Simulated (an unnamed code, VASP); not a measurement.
## W: VASP beside the unnamed code

File INCAR:

```
SYSTEM = W
PREC = Accurate
ENCUT = 520
EDIFF = 1E-7
ISMEAR = 0
SIGMA = 0.15
LREAL = .False.
LASPH = .True.
NELM = 80
ALGO = Fast
ISIF = 2
LWAVE = .False.
LCHARG = .False.
GGA = PS
NBANDS = 66
```

Contents of KPOINTS:

```
Automatic mesh
0
Gamma
  8 8 8
  0 0 0
```

Contents of POSCAR:

```
W
1.0
    5.0320434148      0.0000000000      0.0000000000
    0.0000000000      5.0320434148      0.0000000000
    0.0000000000      0.0000000000      5.2333251514
W
8
Direct
    0.0000000000      0.0000000000      0.0000000000
    0.5000000000      0.5000000000      0.5000000000
    0.0000000000      0.5000000000      0.2500000000
    0.0000000000      0.5000000000      0.7500000000
    0.2500000000      0.0000000000      0.5000000000
    0.7500000000      0.0000000000      0.5000000000
    0.5000000000      0.7500000000      0.0000000000
    0.5000000000      0.2500000000      0.0000000000
```

Input for the unnamed code:

```yaml
crystal:
  lattice:
    - [5.0320434148, 0.0, 0.0]
    - [0.0, 5.0320434148, 0.0]
    - [0.0, 0.0, 5.2333251514]
  atoms:
    - { symbol: W, position: [0.0, 0.0, 0.0] }
    - { symbol: W, position: [0.5, 0.5, 0.5] }
    - { symbol: W, position: [0.0, 0.5, 0.25] }
    - { symbol: W, position: [0.0, 0.5, 0.75] }
    - { symbol: W, position: [0.25, 0.0, 0.5] }
    - { symbol: W, position: [0.75, 0.0, 0.5] }
    - { symbol: W, position: [0.5, 0.75, 0.0] }
    - { symbol: W, position: [0.5, 0.25, 0.0] }
basis:
  ecutwfc: 420
kpoints:
  mp_grid: { grid: [8, 8, 8] }
hamiltonian:
  xc: pbesol
scf:
  occupations: { method: gaussian, width: 0.15 }
output:
  forces: true
  stress: true
  eigenvalues: true
```

Change from the starting cell: strain +0.000 along x and y, +0.040 along z, atoms carried along.

Alike in both runs: task single point; functional PBEsol; k mesh 8 × 8 × 8; occupations gaussian, width 0.15 eV; no spin polarisation.

|  | VASP | unnamed code |
| --- | --- | --- |
| version | VASP 6.6.1 | unnamed code |
| potentials or method | VASP PAW PBE potentials, release 64 (W_sv) | scalar-relativistic, plane waves, PAW |
| plane-wave cutoff (eV) | 520 | 420 |
| valence electrons in the cell | 112 | 112 |

|  | VASP | unnamed code | unnamed code less VASP |
| --- | --- | --- | --- |
| gap on the k mesh at the Fermi level (eV) | none | none | - |
| pressure (GPa) | -10.4 | -11.0 | -0.58 |
| traceless stress, the component that is largest in VASP (GPa) | -10.74 | -10.59 | +0.155 |
| rms of the force components (eV/Å) | 0.009 | 0.008 | -0.0008 |

VASP's potentials were made for PBE, not for PBEsol. Atom by atom the forces differ by 0.001 eV/Å (rms over components). A gap of «none» marks a metal or a gap that the smearing closes.

Spin-orbit coupling is off throughout.

Time and hardware:

|  | VASP | unnamed code |
| --- | --- | --- |
| wall time | not given | 14 s |
| run on | 1 core | 2 threads |
| processor | AMD EPYC 7R43 (Zen 3) | Arm Neoverse V2 |
| launch command | `mpirun -np 1 vasp_std > vasp.out` | `dft run input.yaml --threads 2 --pin off --max-ram 5120MiB --backend cpu --events-out ev --progress --plain --runs-dir out` |

Each time is that of a single run on a host shared with other jobs, which can slow it. A run may also have computed things that aren't shown. The unnamed code was a development build.
